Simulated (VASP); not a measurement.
Runs of VASP 6.6.1 on ThTe. The structure is that of space group F-43m (No. 216), or close to it. The cells are those of the table. 

```tsv
cell	k mesh	smearing	gap on the mesh (eV)	pressure (GPa)
a = 5.007 Å, angles 60.0°, 2 atoms	8 × 8 × 8	gaussian 0.05 eV	none	-0.2
a = 5.014 Å, angles 60.0°, 2 atoms	8 × 8 × 8	gaussian 0.05 eV	none	-0.4
a = 4.910 Å, angles 60.0°, 2 atoms	8 × 8 × 8	gaussian 0.05 eV	none	(b)
a = 5.080 Å, angles 60.0°, 2 atoms	4 × 4 × 4	gaussian 0.05 eV	none	-1.7
a = 5.004 Å, angles 60.0°, 2 atoms	8 × 8 × 8	fermi-dirac 0.005 eV	none	-0.1
a = 5.014 Å, angles 60.0°, 2 atoms	4 × 4 × 4	gaussian 0.05 eV	none	-0.1
a = 4.936 Å, angles 60.0°, 2 atoms	8 × 8 × 8	gaussian 0.05 eV	none	(a)
a = 5.217 Å, angles 60.0°, 2 atoms	4 × 4 × 4	gaussian 0.05 eV	none	-4.2
```

Alike in all rows: task single point; level PBE; potentials or basis VASP PAW PBE potentials, release 64 (Th, Te); no spin polarisation; cutoff (eV) 500.

Fill in the values left out.

(a) 2.0; (b) 2.9.

Caveats: some runs use coarse meshes; spin-orbit coupling is left out, which moves the levels of the heavy elements.

A k mesh can miss the band edges, and the runs leave out spin-orbit coupling on Te, Th.

A gap of «none» marks levels without a gap at the run's occupations.

Time and hardware: 8 timed runs behind this (PBE single point; inputs of 2 atoms) took 17 to 46 s of wall time each (median 29 s), on one MPI rank of Intel Xeon Platinum 8275CL (Skylake/Cascade Lake). Launch command: `mpirun -np 1 vasp_std > vasp.out`. The hosts were shared, so the times are rough.
